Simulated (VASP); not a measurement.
# Al7P8 (a cell with a defect) in VASP: a series of runs

Runs on Al7P8 (a cell with a defect). Level: PBEsol. Tasks: single point.

Program: VASP 6.6.1. These are calculated values, not measurements. Logs are shortened: lines on timing, memory, paths and dates and some standing lists are left out, and cuts for length are marked.

**1. The cell of the first run**

The cell holds a defect, 15 atoms: a = 7.423 Å, b = 7.423 Å, c = 7.723 Å, α = 105.08°, β = 105.08°, γ = 117.31°.

**2. Single point, PBEsol**

INCAR reads:

```
ALGO = Normal
EDIFF = 1E-6
ENCUT = 400
GGA = PS
GGA_COMPAT = F
ISIF = 2
ISMEAR = 0
LASPH = T
LCHARG = F
LREAL = F
LWAVE = F
NBANDS = 44
NELECT = 64.0
NELM = 120
PREC = Accurate
SIGMA = 0.05
```

KPOINTS reads:

```
k-points
0
Gamma
  4 4 4
```

POSCAR reads:

```
Al7P8
1.0
   -3.8616872884      0.0000000000     -6.3396303512
   -3.8616872884      0.0000000000      6.3396303512
    3.8616872883      6.6886385864      0.0000000000
Al P
7 8
Direct
    0.2114003510      0.1833651202      0.3141154919
    0.6358496644      0.6235304919      0.8276388279
   -0.2135291197     -0.2022677376      0.4245161348
    0.0911331078      0.5772034036      0.1623739997
    0.5803199646      0.1066330406      0.1696832600
    0.0641619268      0.5635342600      0.6698150815
    0.5639811231      0.0922083486      0.6736385801
    0.4980385513      0.8730350209      0.3454405512
    0.9890253251      0.3479666553      0.3319434847
    0.4690088353      0.8408950289      0.8361158893
    0.9628064273      0.3304878570      0.8315784936
    0.9167963344      0.7850804529      0.1745555519
    0.4414906659      0.3292577816      0.1656673456
    0.9109931112      0.7743056465      0.7155879239
    0.3369007926      0.2330546748      0.6489960466
```

Potentials or basis: VASP PAW PBE potentials, release 64 (Al, P).

Run with:

```sh
$ cat potpaw_PBE.64/Al/POTCAR potpaw_PBE.64/P/POTCAR > POTCAR
$ mpirun -np 1 vasp_std > vasp.out
```

OUTCAR:

```text
EDIFF = 1E-6
   ENCUT = 400
   GGA = PS
   ISIF = 2
   ISMEAR = 0
   LASPH = T
   LREAL = F
   NELECT = 64.0
   NELM = 120
   PREC = Accurate

 ion  position               nearest neighbor table
   1  0.211  0.183  0.314-  13 2.32  15 2.37  12 2.42   9 2.47
   2  0.636  0.624  0.828-  14 2.35  15 2.38  10 2.44  12 2.47
   3  0.786  0.798  0.425-  14 2.28  12 2.37   8 2.42  13 2.86
   4  0.091  0.577  0.162-  11 2.34   9 2.38  12 2.43   8 2.45
   5  0.580  0.107  0.170-  13 2.32   9 2.42   8 2.43  10 2.44
   6  0.064  0.564  0.670-  14 2.33  11 2.35  10 2.42   9 2.44
   7  0.564  0.092  0.674-  15 2.35  11 2.36   8 2.41  10 2.45
   8  0.498  0.873  0.345-   7 2.41   3 2.42   5 2.43   4 2.45
   9  0.989  0.348  0.332-   4 2.38   5 2.42   6 2.44   1 2.47
  10  0.469  0.841  0.836-   6 2.42   2 2.44   5 2.44   7 2.45
  11  0.963  0.330  0.832-   4 2.34   6 2.35   7 2.36
  12  0.917  0.785  0.175-   3 2.37   1 2.42   4 2.43   2 2.47
  13  0.441  0.329  0.166-   5 2.32   1 2.32   3 2.86
  14  0.911  0.774  0.716-   3 2.28   6 2.33   2 2.35
  15  0.337  0.233  0.649-   7 2.35   1 2.37   2 2.38

  LATTYP: Found a face centered orthorhombic cell.
 ALAT       =     7.7233745768
 B/A-ratio  =     1.6416736721
 C/A-ratio  =     1.7320508076

  Lattice vectors:

 A1 = (  -0.0000000001,   6.6886385864,   6.3396303512)
 A2 = (  -3.8616872885,   6.6886385864,   0.0000000000)
 A3 = (  -3.8616872884,   0.0000000000,   6.3396303512)

Analysis of symmetry for initial positions (statically):
=====================================================================
 Subroutine PRICEL returns:
 Original cell was already a primitive cell.

 Routine SETGRP: Setting up the symmetry group for a
 face centered orthorhombic supercell.

 Subroutine GETGRP returns: Found  1 space group operations
 (whereof  1 operations were pure point group operations)
 out of a pool of  8 trial point group operations.

The static configuration has the point symmetry C_1 .

Analysis of symmetry for dynamics (positions and initial velocities):
=====================================================================
 Subroutine PRICEL returns:
 Original cell was already a primitive cell.

 Routine SETGRP: Setting up the symmetry group for a
 face centered orthorhombic supercell.

 Subroutine GETGRP returns: Found  1 space group operations
 (whereof  1 operations were pure point group operations)
 out of a pool of  8 trial point group operations.

The dynamic configuration has the point symmetry C_1 .

 Subroutine INISYM returns: Found  1 space group operations
 (whereof  1 operations are pure point group operations),
 and found     1 'primitive' translations

----------------------------------------------------------------------------------------

                                     Primitive cell

  volume of cell :     327.4981

  direct lattice vectors                    reciprocal lattice vectors
    -3.861687288  0.000000000 -6.339630351    -0.129477082  0.074753628 -0.078868952
    -3.861687288  0.000000000  6.339630351    -0.129477082  0.074753628  0.078868952
     3.861687288  6.688638586  0.000000000     0.000000000  0.149507256  0.000000000

  length of vectors
     7.423175985  7.423175985  7.723374577     0.169034704  0.169034704  0.149507256

  position of ions in fractional coordinates (direct lattice)
     0.211400351  0.183365120  0.314115492
     0.635849664  0.623530492  0.827638828
     0.786470880  0.797732262  0.424516135
     0.091133108  0.577203404  0.162374000
     0.580319965  0.106633041  0.169683260
     0.064161927  0.563534260  0.669815081
     0.563981123  0.092208349  0.673638580
     0.498038551  0.873035021  0.345440551
     0.989025325  0.347966655  0.331943485
     0.469008835  0.840895029  0.836115889
     0.962806427  0.330487857  0.831578494
     0.916796334  0.785080453  0.174555552
     0.441490666  0.329257782  0.165667346
     0.910993111  0.774305646  0.715587924
     0.336900793  0.233054675  0.648996047

  ion indices of the primitive-cell ions
   primitive index   ion index
                 1           1
                 2           2
                 3           3
                 4           4
                 5           5
                 6           6
                 7           7
                 8           8
                 9           9
                10          10
                11          11
                12          12
                13          13
                14          14
                15          15

----------------------------------------------------------------------------------------

 KPOINTS: k-points

Automatic generation of k-mesh.
 Grid dimensions read from file:
 generate k-points for:    4    4    4

 Generating k-lattice:

  Cartesian coordinates                     Fractional coordinates (reciprocal lattice)
    -0.032369270  0.018688407 -0.019717238     0.250000000  0.000000000  0.000000000
    -0.032369270  0.018688407  0.019717238     0.000000000  0.250000000  0.000000000
     0.000000000  0.037376814  0.000000000     0.000000000  0.000000000  0.250000000

  Length of vectors
     0.042258676  0.042258676  0.037376814

  Shift w.r.t. Gamma in fractional coordinates (k-lattice)
     0.000000000  0.000000000  0.000000000

 Subroutine IBZKPT returns following result:
 ===========================================

 Found     36 irreducible k-points:

 Following reciprocal coordinates:
            Coordinates               Weight
  0.000000  0.000000  0.000000      1.000000
  0.250000  0.000000 -0.000000      2.000000
  0.000000  0.250000 -0.250000      2.000000
  0.000000 -0.250000  0.000000      2.000000
 -0.250000  0.000000  0.250000      2.000000
  0.500000  0.000000 -0.000000      1.000000
[... 16 lines left out ...]
  0.500000  0.000000  0.250000      2.000000
  0.000000  0.500000  0.250000      2.000000
 [... further k-points ...]
   k-points           NKPTS =     36   k-points in BZ     NKDIM =     36   number of bands    NBANDS=     44
   number of dos      NEDOS =    301   number of ions     NIONS =     15
   total plane-waves  NPLWV = 115200
   dimension x,y,z NGX =    48 NGY =   48 NGZ =   50
   dimension x,y,z NGXF=    96 NGYF=   96 NGZF=  100
   ions per type =               7   8
   NGX,Y,Z   is equivalent  to a cutoff of  10.75, 10.75, 10.76 a.u.
   NGXF,Y,Z  is equivalent  to a cutoff of  21.50, 21.50, 21.53 a.u.
 SYSTEM =  unknown system
   PREC   = accura    normal or accurate (medium, high low for compatibility)
   ISTART =      0    job   : 0-new  1-cont  2-samecut
   ICHARG =      2    charge: 1-file 2-atom 10-const
   ISPIN  =      1    spin polarized calculation?
   LNONCOLLINEAR =      F non collinear calculations
   LSORBIT =      F    spin-orbit coupling
   LASPH  =      T    aspherical Exc in radial PAW
   ENCUT  =  400.0 eV  29.40 Ry    5.42 a.u.  12.11 12.11 12.59*2*pi/ulx,y,z
   NELM   =    120;   NELMIN=  2; NELMDL= -5     # of ELM steps
   EDIFF  = 0.1E-05   stopping-criterion for ELM
   LREAL  =      F    real-space projection
   EDIFFG = 0.1E-04   stopping-criterion for IOM
   NSW    =      0    number of steps for IOM
   IBRION =     -1    ionic relax: 0-MD 1-quasi-New 2-CG
   NFREE  =      0    steps in history (QN), initial steepest desc. (CG)
   ISIF   =      2    stress and relaxation
   ISYM   =      2    0-nonsym 1-usesym 2-fastsym
   POTIM  = 0.5000    time-step for ionic-motion
   TEBEG  =    0.0;   TEEND  =   0.0 temperature during run
   PSTRESS=    0.0 pullay stress
   NELECT =      64.0000    total number of electrons
   NUPDOWN=      -1.0000    fix difference up-down
   EMIN   =  10.00;   EMAX   =-10.00  energy-range for DOS
   EFERMI =   0.00;   METHOD = LEGACY
   ISMEAR =     0;   SIGMA  =   0.05  broadening in eV -4-tet -1-fermi 0-gaus
   EFERMI_NEDOS =   21; number of points for ismear=-14 and -15
   IALGO  =     38    algorithm
   IMIX   =      4    mixing-type and parameters
     AMIX     =   0.40;   BMIX     =  1.00
     AMIX_MAG =   1.60;   BMIX_MAG =  1.00
  volume/ion in A,a.u.               =      21.83       147.34
  Fermi-wavevector in a.u.,A,eV,Ry     =   0.950018  1.795274 12.279727  0.902534
  Thomas-Fermi vector in A             =   2.078356
   LORBIT       =      0    0 simple, 1 ext, 2 COOP (PROOUT), +10 PAW based schemes
   GGA     = PS    functional components
   LHFCALC =     F    Hartree Fock is set to
   AEXX    =    0.0000 exact exchange contribution
   IVDW    =     0    specifies the selected vdW correction
   LEPSILON=     F    determine dielectric tensor
   LRPA    =     F    only Hartree local field effects (RPA)
 non-spin polarized calculation
 Gauss-broadening in eV      SIGMA  =   0.05
  energy-cutoff  :      400.00
  volume of cell :      327.50
 maximum number of plane-waves:      5985
   NGX = 25   NGY = 25   NGZ = 25

 number of electron      64.0000001 magnetization

 Free energy of the ion-electron system (eV)
  ---------------------------------------------------
  ext. energy  EPLUGINS =         0.00000000
  ---------------------------------------------------
  free energy    TOTEN  =       -65.01188247 eV

  energy without entropy =      -65.01188247  energy(sigma->0) =      -65.01188247

 E-fermi :   5.1844     XC(G=0):  -9.3255

 val. band max:        4.9406586667   @ k =   0.0000   0.2500  -0.2500
 cond. band min:       5.6259758447   @ k =   0.0000   0.0000   0.0000
 fundamental gap:      0.6853171780
 Fermi energy:         5.1844273214

 k-point     1 :       0.0000    0.0000    0.0000
  band No.  band energies     occupation
      1      -7.5141      2.00000
      2      -5.9831      2.00000
      3      -5.8879      2.00000
      4      -5.7796      2.00000
      5      -5.3391      2.00000
      6      -5.2000      2.00000
[... 36 lines left out ...]
     43       7.5165      0.00000
     44       7.6291      0.00000

 k-point     2 :       0.2500    0.0000   -0.0000
  band No.  band energies     occupation
      1      -7.3272      2.00000
      2      -6.1729      2.00000
      3      -5.9514      2.00000
      4      -5.8349      2.00000
      5      -5.5284      2.00000
      6      -5.2262      2.00000
[... 36 lines left out ...]
     43       8.1105      0.00000
     44       8.3465      0.00000

 k-point     3 :       0.0000    0.2500   -0.2500
  band No.  band energies     occupation
      1      -7.3314      2.00000
      2      -6.1587      2.00000
      3      -5.9617      2.00000
      4      -5.8513      2.00000
      5      -5.4905      2.00000
      6      -5.1988      2.00000
[... 36 lines left out ...]
     43       8.1171      0.00000
     44       8.3812      0.00000

 k-point     4 :       0.0000   -0.2500    0.0000
  band No.  band energies     occupation
      1      -7.3313      2.00000
      2      -6.1101      2.00000
      3      -6.0048      2.00000
      4      -5.8912      2.00000
      5      -5.4454      2.00000
      6      -5.2426      2.00000
[... 882 lines left out ...]
     43       8.3803      0.00000
     44       8.5975      0.00000

 k-point    23 :       0.5000    0.0000    0.2500
  band No.  band energies     occupation
      1      -6.9524      2.00000
      2      -6.5407      2.00000
      3      -6.2274      2.00000
      4      -5.8144      2.00000
      5      -5.5101      2.00000
      6      -5.2406      2.00000
[... 36 lines left out ...]
     43       8.4104      0.00000
     44       8.6041      0.00000

 k-point    24 :       0.0000    0.5000    0.2500
  band No.  band energies     occupation
      1      -6.9757      2.00000
      2      -6.4912      2.00000
      3      -6.2489      2.00000
      4      -5.8731      2.00000
      5      -5.4305      2.00000
      6      -5.2143      2.00000
[... 36 lines left out ...]
     43       8.5232      0.00000
     44       8.7097      0.00000

 [... further k-points ...]

------------------------ aborting loop because EDIFF is reached ----------------------------------------

  FORCE on cell =-STRESS in cart. coord.  units (eV):
  Direction    XX          YY          ZZ          XY          YZ          ZX
  --------------------------------------------------------------------------------------
  -------------------------------------------------------------------------------------
  Total       18.5044084     19.3606333     20.5985529      1.7593995     -0.4925149     -0.2560327
  in kB       90.5267694     94.7155702    100.7716870      8.6072871     -2.4094682     -1.2525565
  external PRESSURE =      95.3380089 kB  Pullay stress =       0.0000000 kB

 VOLUME and BASIS-vectors are now :
 -----------------------------------------------------------------------------
  energy-cutoff  :      400.00
  volume of cell :      327.50
      direct lattice vectors                 reciprocal lattice vectors
    -3.861687288  0.000000000 -6.339630351    -0.129477082  0.074753628 -0.078868952
    -3.861687288  0.000000000  6.339630351    -0.129477082  0.074753628  0.078868952
     3.861687288  6.688638586  0.000000000     0.000000000  0.149507256  0.000000000

 POSITION                                       TOTAL-FORCE (eV/Angst)
 -----------------------------------------------------------------------------------
     -0.31144      2.10100     -0.17773        -0.050690      0.171559      0.066143
     -1.66725      5.53578     -0.07810        -0.070704     -0.099094     -0.054805
     -4.47835      2.83943      0.07139         1.231204     -0.914481     -0.370651
     -1.95387      1.08606      3.08151        -0.007042     -0.028340      0.051426
     -1.99753      1.13495     -3.00300        -0.087715      0.003349     -0.024896
      0.16265      4.48015      3.16584        -0.000142      0.059838      0.044084
      0.06738      4.50573     -2.99087        -0.084654      0.072855      0.009312
     -3.96067      2.31053      2.37734         0.036930     -0.037470      0.104152
     -3.88118      2.22025     -4.06407        -0.053096      0.042891      0.053186
     -1.82962      5.59248      2.35762        -0.036268      0.006247      0.010480
     -1.78300      5.56213     -4.00867        -0.055257      0.076811     -0.022032
     -5.89804      1.16754     -0.83503        -0.154646     -0.079640      0.027369
     -2.33663      1.10809     -0.71151        -0.238081      0.331334      0.055280
     -3.74472      4.78631     -0.86655        -0.339271      0.272857      0.078026
      0.30523      4.34090     -0.65835        -0.090568      0.121286     -0.027073
 -----------------------------------------------------------------------------------
    total drift:                                0.000045     -0.000005      0.000217

  FREE ENERGIE OF THE ION-ELECTRON SYSTEM (eV)
  ---------------------------------------------------
  free  energy   TOTEN  =       -65.0118824665 eV

  energy  without entropy=      -65.0118824665  energy(sigma->0) =      -65.01188247
```

Run time: 8.7 min. Hardware: 1 thread of Oxide Virtual Turin-like, shared host; peak memory 0.42 GiB.

Results:

```yaml
Free_energy: -65.0119 eV
Largest_force: 1.578 eV/Å
```

Forces on the atoms (eV/Å):
```
Al  -0.051  0.172  0.066
Al  -0.071 -0.099 -0.055
Al   1.231 -0.914 -0.371
Al  -0.007 -0.028  0.051
Al  -0.088  0.003 -0.025
Al   0.000  0.060  0.044
Al  -0.085  0.073  0.009
P    0.037 -0.037  0.104
P   -0.053  0.043  0.053
P   -0.036  0.006  0.010
P   -0.055  0.077 -0.022
P   -0.155 -0.080  0.027
P   -0.238  0.331  0.055
P   -0.339  0.273  0.078
P   -0.091  0.121 -0.027
```

Caveat: the cell carries a net charge on a neutralising background, which shifts energy and pressure; the cell is charged against a uniform background, so pressure and absolute levels hang on convention; the PAW data sets were made with another functional, which shifts forces and pressure a little.

**3. Single point, PBEsol**

INCAR reads:

```
SYSTEM = Al7P8
ALGO = Normal
EDIFF = 1E-6
ENCUT = 400
GGA = PS
GGA_COMPAT = .False.
ISIF = 2
ISMEAR = 0
LASPH = .True.
LCHARG = .False.
LREAL = .False.
LWAVE = .False.
NBANDS = 44
NELECT = 64.0
NELM = 120
PREC = Accurate
SIGMA = 0.05
```

KPOINTS reads:

```
k-points
0
Gamma
  4 4 4
  0 0 0
```

POSCAR reads:

```
Al7P8
1.0
   -3.8616872884      0.0000000000     -6.3396303512
   -3.8616872884      0.0000000000      6.3396303512
    3.8616872883      6.6886385864      0.0000000000
Al P
7 8
Direct
    0.2061673835      0.1848951653      0.3271622426
    0.6482434284      0.6323082721      0.8204367644
   -0.2846134603     -0.2945602548      0.3764655494
    0.0837776687      0.5791379383      0.1572348373
    0.5838855930      0.0994395244      0.1677991695
    0.0625772274      0.5706040084      0.6720108946
    0.5704715899      0.0951481352      0.6722782136
    0.4887254021      0.8634095506      0.3393336283
    0.9890988683      0.3541769916      0.3335832802
    0.4703036435      0.8422964679      0.8323556323
    0.9687575639      0.3340920113      0.8314732405
    0.9093820262      0.7843578598      0.1710238915
    0.4275357932      0.3108151078      0.1622612713
    0.9187127402      0.7939740794      0.7053227558
    0.3528512291      0.2456951392      0.6604252783
```

Potentials or basis: VASP PAW PBE potentials, release 64 (Al, P).

Run with:

```sh
$ cat potpaw_PBE.64/Al/POTCAR potpaw_PBE.64/P/POTCAR > POTCAR
$ mpirun -np 1 vasp_std > vasp.out
```

It took 9.3 min on 1 thread of Oxide Virtual Turin-like, shared host; peak memory 0.42 GiB.

The run converged. Its results:

```yaml
Free_energy: -65.9349 eV
Largest_force: 0.669 eV/Å
```

Forces on the atoms (eV/Å):
```
Al   0.057  0.141  0.052
Al  -0.152 -0.027 -0.031
Al   0.536 -0.364 -0.167
Al  -0.020 -0.005  0.073
Al  -0.011  0.019 -0.084
Al  -0.036  0.051  0.068
Al  -0.073  0.026 -0.029
P    0.042 -0.017 -0.005
P   -0.042  0.051  0.048
P   -0.052  0.004  0.002
P   -0.068  0.032 -0.026
P    0.003  0.005  0.057
P    0.124 -0.004 -0.032
P   -0.210 -0.048  0.098
P   -0.098  0.136 -0.024
```

Levels at points of the mesh, in eV from the Fermi level:
| k point | band 30 | band 31 | band 32 | band 33 | band 34 | band 35 |
| --- | --- | --- | --- | --- | --- | --- |
| (0.00, 0.00, 0.00) | -0.49 | -0.33 | -0.25 | 0.91 | 0.98 | 1.13 |
| (0.50, 0.00, 0.00) | -1.53 | -0.84 | -0.51 | 1.44 | 1.69 | 2.22 |
| (0.00, 0.50, 0.50) | -1.50 | -0.81 | -0.49 | 1.34 | 1.67 | 2.22 |
| (0.00, 0.50, 0.00) | -1.54 | -0.83 | -0.52 | 1.38 | 1.73 | 2.12 |
| (0.50, 0.00, 0.50) | -1.51 | -0.87 | -0.43 | 1.41 | 1.84 | 2.22 |
| (0.50, 0.50, 0.00) | -1.41 | -0.51 | -0.33 | 0.93 | 0.96 | 1.18 |
| (0.00, 0.00, 0.50) | -1.35 | -0.58 | -0.39 | 1.44 | 1.73 | 1.95 |
| (0.50, 0.50, 0.50) | -1.87 | -1.40 | -0.72 | 1.59 | 1.67 | 1.81 |

Caveat: the cell carries a net charge on a neutralising background, which shifts energy and pressure; the cell is charged against a uniform background, so pressure and absolute levels hang on convention; the PAW data sets were made with another functional, which shifts forces and pressure a little.
